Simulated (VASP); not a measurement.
# Te (P6_3/mmc) in VASP: notebook

The runs below take Te through single point, with revPBE.

Program: VASP 6.6.1. These are calculated values, not measurements. Logs are shortened: lines on timing, memory, paths and dates and some standing lists are left out, and cuts for length are marked.

## 1. The cell of the first run

The structure is hexagonal, space group P6_3/mmc (No. 194). Conventional cell: a = 3.940 Å, b = 3.940 Å, c = 4.225 Å, α = 90.00°, β = 90.00°, γ = 120.00°. Within 4.3 Å of Te (site symmetry -6m2) lie 14 Te at 3.10 to 4.23 Å.

This isn't the form of Te at room conditions, which is trigonal, of chains.

## 2. Single point, revPBE (28.40 Å³/atom)

Contents of INCAR:

```
SYSTEM = Te
PREC = Accurate ; ENCUT = 520
EDIFF = 1E-7 ; ISMEAR = -1
SIGMA = 0.1 ; LREAL = .FALSE.
LASPH = .TRUE. ; NELM = 60
ALGO = Normal ; ISIF = 2
LWAVE = .FALSE. ; LCHARG = .TRUE.
GGA = RE ; LELF = .TRUE.
LVHAR = .TRUE. ; NBANDS = 13
```

Contents of KPOINTS:

```
Automatic mesh
0
G
  10 10 8
  0 0 0
```

Contents of POSCAR:

```
Te
1.0
    3.9396020436      0.0000000000      0.0000000000
   -1.9698010218      3.4117954506      0.0000000000
    0.0000000000      0.0000000000      4.2251966931
Te
2
Direct
    0.3333333333      0.6666666667      0.2500000000
    0.6666666667      0.3333333333      0.7500000000
```

Potentials or basis: VASP PAW PBE potentials, release 64 (Te).

Started as:

```console
$ cat potpaw_PBE.64/Te/POTCAR > POTCAR
$ mpirun -np 1 vasp_std > vasp.out
```

OUTCAR:

```text
SYSTEM = Te
   PREC = Accurate
   ENCUT = 520
   EDIFF = 1E-7
   ISMEAR = -1
   LREAL = .FALSE.
   LASPH = .TRUE.
   NELM = 60
   ISIF = 2
   GGA = RE

 ion  position               nearest neighbor table
   1  0.333  0.667  0.250-   2 3.10   2 3.10   2 3.10   2 3.10   2 3.10   2 3.10
   2  0.667  0.333  0.750-   1 3.10   1 3.10   1 3.10   1 3.10   1 3.10   1 3.10

  LATTYP: Found a hexagonal cell.
 ALAT       =     3.9396020436
 C/A-ratio  =     1.0724932738

  Lattice vectors:

 A1 = (   3.9396020436,   0.0000000000,   0.0000000000)
 A2 = (  -1.9698010218,   3.4117954506,   0.0000000000)
 A3 = (   0.0000000000,   0.0000000000,   4.2251966931)

Analysis of symmetry for initial positions (statically):
=====================================================================
 Subroutine PRICEL returns:
 Original cell was already a primitive cell.

 Routine SETGRP: Setting up the symmetry group for a
 hexagonal supercell.

 Subroutine GETGRP returns: Found 24 space group operations
 (whereof 12 operations were pure point group operations)
 out of a pool of 24 trial point group operations.

The static configuration has the point symmetry D_3d.
 The point group associated with its full space group is D_6h.

Analysis of symmetry for dynamics (positions and initial velocities):
=====================================================================
 Subroutine PRICEL returns:
 Original cell was already a primitive cell.

 Routine SETGRP: Setting up the symmetry group for a
 hexagonal supercell.

 Subroutine GETGRP returns: Found 24 space group operations
 (whereof 12 operations were pure point group operations)
 out of a pool of 24 trial point group operations.

The dynamic configuration has the point symmetry D_3d.
 The point group associated with its full space group is D_6h.

 Subroutine INISYM returns: Found 24 space group operations
 (whereof 12 operations are pure point group operations),
 and found     1 'primitive' translations

----------------------------------------------------------------------------------------

                                     Primitive cell

  volume of cell :      56.7914

  direct lattice vectors                    reciprocal lattice vectors
     3.939602044  0.000000000  0.000000000     0.253832745  0.146550404  0.000000000
    -1.969801022  3.411795451  0.000000000     0.000000000  0.293100807  0.000000000
     0.000000000  0.000000000  4.225196693     0.000000000  0.000000000  0.236675372

  length of vectors
     3.939602044  3.939602044  4.225196693     0.293100807  0.293100807  0.236675372

  position of ions in fractional coordinates (direct lattice)
     0.333333333  0.666666667  0.250000000
     0.666666667  0.333333333  0.750000000

  ion indices of the primitive-cell ions
   primitive index   ion index
                 1           1
                 2           2

----------------------------------------------------------------------------------------

 KPOINTS: Automatic mesh

Automatic generation of k-mesh.
 Grid dimensions read from file:
 generate k-points for:   10   10    8

 Generating k-lattice:

  Cartesian coordinates                     Fractional coordinates (reciprocal lattice)
     0.025383274  0.014655040  0.000000000     0.100000000  0.000000000  0.000000000
     0.000000000  0.029310081  0.000000000     0.000000000  0.100000000  0.000000000
     0.000000000  0.000000000  0.029584422     0.000000000  0.000000000  0.125000000

  Length of vectors
     0.029310081  0.029310081  0.029584422

  Shift w.r.t. Gamma in fractional coordinates (k-lattice)
     0.000000000  0.000000000  0.000000000

 Subroutine IBZKPT returns following result:
 ===========================================

 Found     70 irreducible k-points:

 Following reciprocal coordinates:
            Coordinates               Weight
  0.000000  0.000000  0.000000      1.000000
  0.100000 -0.000000  0.000000      6.000000
  0.200000 -0.000000  0.000000      6.000000
  0.300000 -0.000000  0.000000      6.000000
  0.400000  0.000000  0.000000      6.000000
  0.500000  0.000000  0.000000      3.000000
[... 16 lines left out ...]
  0.300000  0.100000  0.125000     24.000000
  0.400000  0.100000  0.125000     24.000000
 [... further k-points ...]
   k-points           NKPTS =     70   k-points in BZ     NKDIM =     70   number of bands    NBANDS=     13
   number of dos      NEDOS =    301   number of ions     NIONS =      2
   total plane-waves  NPLWV =  28800
   dimension x,y,z NGX =    30 NGY =   30 NGZ =   32
   dimension x,y,z NGXF=    60 NGYF=   60 NGZF=   64
   ions per type =               2
   NGX,Y,Z   is equivalent  to a cutoff of  12.66, 12.66, 12.59 a.u.
   NGXF,Y,Z  is equivalent  to a cutoff of  25.32, 25.32, 25.18 a.u.
 SYSTEM =  Te
   PREC   = accura    normal or accurate (medium, high low for compatibility)
   ISTART =      0    job   : 0-new  1-cont  2-samecut
   ICHARG =      2    charge: 1-file 2-atom 10-const
   ISPIN  =      1    spin polarized calculation?
   LNONCOLLINEAR =      F non collinear calculations
   LSORBIT =      F    spin-orbit coupling
   LASPH  =      T    aspherical Exc in radial PAW
   ENCUT  =  520.0 eV  38.22 Ry    6.18 a.u.   7.33  7.33  7.86*2*pi/ulx,y,z
   NELM   =     60;   NELMIN=  2; NELMDL= -5     # of ELM steps
   EDIFF  = 0.1E-06   stopping-criterion for ELM
   LREAL  =      F    real-space projection
   EDIFFG = 0.1E-05   stopping-criterion for IOM
   NSW    =      0    number of steps for IOM
   IBRION =     -1    ionic relax: 0-MD 1-quasi-New 2-CG
   NFREE  =      0    steps in history (QN), initial steepest desc. (CG)
   ISIF   =      2    stress and relaxation
   ISYM   =      2    0-nonsym 1-usesym 2-fastsym
   POTIM  = 0.5000    time-step for ionic-motion
   TEBEG  =    0.0;   TEEND  =   0.0 temperature during run
   PSTRESS=    0.0 pullay stress
   NELECT =      12.0000    total number of electrons
   NUPDOWN=      -1.0000    fix difference up-down
   EMIN   =  10.00;   EMAX   =-10.00  energy-range for DOS
   EFERMI =   0.00;   METHOD = LEGACY
   ISMEAR =    -1;   SIGMA  =   0.10  broadening in eV -4-tet -1-fermi 0-gaus
   EFERMI_NEDOS =   21; number of points for ismear=-14 and -15
   IALGO  =     38    algorithm
   IMIX   =      4    mixing-type and parameters
     AMIX     =   0.40;   BMIX     =  1.00
     AMIX_MAG =   1.60;   BMIX_MAG =  1.00
  volume/ion in A,a.u.               =      28.40       191.62
  Fermi-wavevector in a.u.,A,eV,Ry     =   0.975082  1.842638 12.936215  0.950785
  Thomas-Fermi vector in A             =   2.105593
   LORBIT       =      0    0 simple, 1 ext, 2 COOP (PROOUT), +10 PAW based schemes
   GGA     = RE    functional components
   LHFCALC =     F    Hartree Fock is set to
   AEXX    =    0.0000 exact exchange contribution
   IVDW    =     0    specifies the selected vdW correction
   LEPSILON=     F    determine dielectric tensor
   LRPA    =     F    only Hartree local field effects (RPA)
 non-spin polarized calculation
  energy-cutoff  :      520.00
  volume of cell :       56.79
 maximum number of plane-waves:      1554
 NGX is ok and might be reduce to    30

 number of electron      12.0000001 magnetization

 Free energy of the ion-electron system (eV)
  ---------------------------------------------------
  ext. energy  EPLUGINS =         0.00000000
  ---------------------------------------------------
  free energy    TOTEN  =        -5.13278802 eV

  energy without entropy =       -5.09802973  energy(sigma->0) =       -5.11540887

 E-fermi :   8.2477     XC(G=0):  -9.9185

 val. band max:        8.2338885978   @ k =   0.2000   0.2000   0.0000
 cond. band min:       8.2624194726   @ k =   0.5000   0.0000   0.3750
 fundamental gap:      0.0285308749
 Fermi energy:         8.2477446930

 k-point     1 :       0.0000    0.0000    0.0000
  band No.  band energies     occupation
      1      -6.2441      2.00000
      2      -0.1336      2.00000
      3       3.2568      2.00000
      4       6.0883      2.00000
      5       6.0883      2.00000
      6       9.1379      0.00027
      7       9.1379      0.00027
      8      10.9957      0.00000
      9      12.0422      0.00000
     10      14.0999      0.00000
     11      16.2320      0.00000
     12      16.2320      0.00000
     13      17.4405      0.00000

 k-point     2 :       0.1000   -0.0000    0.0000
  band No.  band energies     occupation
      1      -6.1362      2.00000
      2      -0.2584      2.00000
      3       3.3746      2.00000
      4       5.6926      2.00000
      5       5.8381      2.00000
      6       8.8813      0.00354
      7       9.4327      0.00001
      8      11.4927      0.00000
      9      11.5547      0.00000
     10      14.4115      0.00000
     11      15.9569      0.00000
     12      16.1492      0.00000
     13      17.1477      0.00000

 k-point     3 :       0.2000   -0.0000    0.0000
  band No.  band energies     occupation
      1      -5.8181      2.00000
      2      -0.6640      2.00000
      3       3.7213      2.00000
      4       5.0094      2.00000
      5       5.3354      2.00000
      6       8.3205      0.65158
      7      10.0032      0.00000
      8      10.4497      0.00000
      9      12.3724      0.00000
     10      14.0950      0.00000
     11      16.2261      0.00000
     12      16.6379      0.00000
     13      17.0531      0.00000

 k-point     4 :       0.3000   -0.0000    0.0000
  band No.  band energies     occupation
      1      -5.3134      2.00000
      2      -1.3556      2.00000
      3       4.2706      2.00000
      4       4.5535      2.00000
      5       4.8685      2.00000
      6       7.8152      1.97389
      7       9.1840      0.00017
      8      10.4416      0.00000
      9      11.8992      0.00000
     10      15.1909      0.00000
     11      16.2095      0.00000
     12      16.3513      0.00000
     13      16.8685      0.00000

 k-point     5 :       0.4000    0.0000    0.0000
  band No.  band energies     occupation
      1      -4.6992      2.00000
      2      -2.1692      2.00000
      3       4.3773      2.00000
      4       4.5588      2.00000
      5       4.9346      2.00000
      6       7.5032      1.99883
      7       8.0398      1.77768
      8      10.6391      0.00000
      9      11.1526      0.00000
     10      15.8806      0.00000
     11      15.9395      0.00000
     12      17.0010      0.00000
     13      17.6976      0.00000
[... 257 lines left out ...]
 k-point    22 :       0.2000    0.1000    0.1250
  band No.  band energies     occupation
      1      -5.3895      2.00000
      2      -1.2834      2.00000
      3       3.3817      2.00000
      4       4.6642      2.00000
      5       6.1097      2.00000
      6       7.5994      1.99695
      7       9.5834      0.00000
      8      10.0529      0.00000
      9      12.8374      0.00000
     10      14.1130      0.00000
     11      15.5644      0.00000
     12      16.9443      0.00000
     13      17.5915      0.00000

 k-point    23 :       0.3000    0.1000    0.1250
  band No.  band energies     occupation
      1      -4.8222      2.00000
      2      -1.8826      2.00000
      3       3.3261      2.00000
      4       4.2426      2.00000
      5       6.2733      2.00000
      6       6.7555      2.00000
      7       9.3544      0.00003
      8       9.8628      0.00000
      9      12.2743      0.00000
     10      14.7995      0.00000
     11      15.7345      0.00000
     12      16.8126      0.00000
     13      18.4419      0.00000

 k-point    24 :       0.4000    0.1000    0.1250
  band No.  band energies     occupation
      1      -4.2501      2.00000
      2      -2.5218      2.00000
      3       3.3013      2.00000
      4       4.2930      2.00000
      5       5.7669      2.00000
      6       6.7020      2.00000
      7       9.1306      0.00029
      8       9.8262      0.00000
      9      11.7643      0.00000
     10      14.8177      0.00000
     11      16.6620      0.00000
     12      17.1309      0.00000
     13      18.9301      0.00000

 [... further k-points ...]

------------------------ aborting loop because EDIFF is reached ----------------------------------------

  FORCE on cell =-STRESS in cart. coord.  units (eV):
  Direction    XX          YY          ZZ          XY          YZ          ZX
  --------------------------------------------------------------------------------------
  -------------------------------------------------------------------------------------
  Total        2.2204809      2.2204809      3.6848643      0.0000000      0.0000000     -0.0000000
  in kB       62.6434055     62.6434055    103.9560606      0.0000000      0.0000000     -0.0000000
  external PRESSURE =      76.4142905 kB  Pullay stress =       0.0000000 kB

 VOLUME and BASIS-vectors are now :
 -----------------------------------------------------------------------------
  energy-cutoff  :      520.00
  volume of cell :       56.79
      direct lattice vectors                 reciprocal lattice vectors
     3.939602044  0.000000000  0.000000000     0.253832745  0.146550404  0.000000000
    -1.969801022  3.411795451  0.000000000     0.000000000  0.293100807  0.000000000
     0.000000000  0.000000000  4.225196693     0.000000000  0.000000000  0.236675372

 POSITION                                       TOTAL-FORCE (eV/Angst)
 -----------------------------------------------------------------------------------
     -0.00000      2.27453      1.05630        -0.000000      0.000000      0.000000
      1.96980      1.13727      3.16890         0.000000      0.000000      0.000000
 -----------------------------------------------------------------------------------
    total drift:                               -0.000000      0.000000      0.000000

  FREE ENERGIE OF THE ION-ELECTRON SYSTEM (eV)
  ---------------------------------------------------
  free  energy   TOTEN  =        -5.1327880195 eV

  energy  without entropy=       -5.0980297269  energy(sigma->0) =       -5.11540887
```

Run time: 17 s. Hardware: 1 thread of Intel Xeon 6975P-C (Granite Rapids), shared host; peak memory 0.19 GiB.

Results:

```
Free energy            : -5.1328 eV
Pressure               : 7.6 GPa
Band gap on the k mesh : zero (bands 6 and 7 overlap by 1.91 eV)
```

Stress tensor (GPa, compression positive):
```
 6.26  0.00  0.00
 0.00  6.26  0.00
 0.00  0.00 10.40
```

Caveat: the cell stands under pressure; the PAW data sets were made with another functional, which shifts forces and pressure a little; spin-orbit coupling is left out, which moves the levels of the heavy elements.

## 3. Single point, revPBE

This run uses another cell than the first one, of 32.27 Å³/atom.

Contents of INCAR:

```
SYSTEM = Te
PREC = Accurate ; ENCUT = 520
EDIFF = 1E-7 ; ISMEAR = -1
SIGMA = 0.1 ; LREAL = .False.
LASPH = .True. ; NELM = 100
ALGO = Normal ; ISIF = 2
LWAVE = .False. ; LCHARG = .False.
GGA = RE ; NBANDS = 13
```

Contents of KPOINTS:

```
Automatic mesh
0
Gamma
  11 11 6
  0 0 0
```

Contents of POSCAR:

```
Te
1.0
    4.1111008439      0.0000000000      0.0000000000
   -2.0555504219      3.5603177684      0.0000000000
    0.0000000000      0.0000000000      4.4091280030
Te
2
Direct
    0.3333333333      0.6666666667      0.2500000000
    0.6666666667      0.3333333333      0.7500000000
```

Potentials or basis: VASP PAW PBE potentials, release 64 (Te).

Started as:

```console
$ cat potpaw_PBE.64/Te/POTCAR > POTCAR
$ mpirun -np 1 vasp_std > vasp.out
```

It took 22 s on 1 thread of Intel Xeon 6975P-C (Granite Rapids), shared host; peak memory 0.2 GiB.

The run converged. Its results:

| Quantity | Value |
| --- | --- |
| Free energy | -5.2760 eV |
| Pressure | 0.0 GPa |
| Band gap on the k mesh | zero (bands 6 and 7 overlap by 1.92 eV) |

Levels at points of the mesh, in eV from the Fermi level:
```
           k point  band 2  band 3  band 4  band 5  band 6  band 7  band 8  band 9  band 10  band 11
(0.00, 0.00, 0.00)   -8.63   -4.26   -1.85   -1.85    0.84    0.84    3.16    3.26     5.92     7.86
(0.00, 0.00, 0.50)  -11.75   -0.73   -0.73   -0.47   -0.47   -0.47   -0.47    6.44     6.44     6.44
```

Caveat: the PAW data sets were made with another functional, which shifts forces and pressure a little; spin-orbit coupling is left out, which moves the levels of the heavy elements.

(Part 1 of 2 ends here.)

The gap in the log of VASP goes by the Fermi energy; the results here count the filled bands.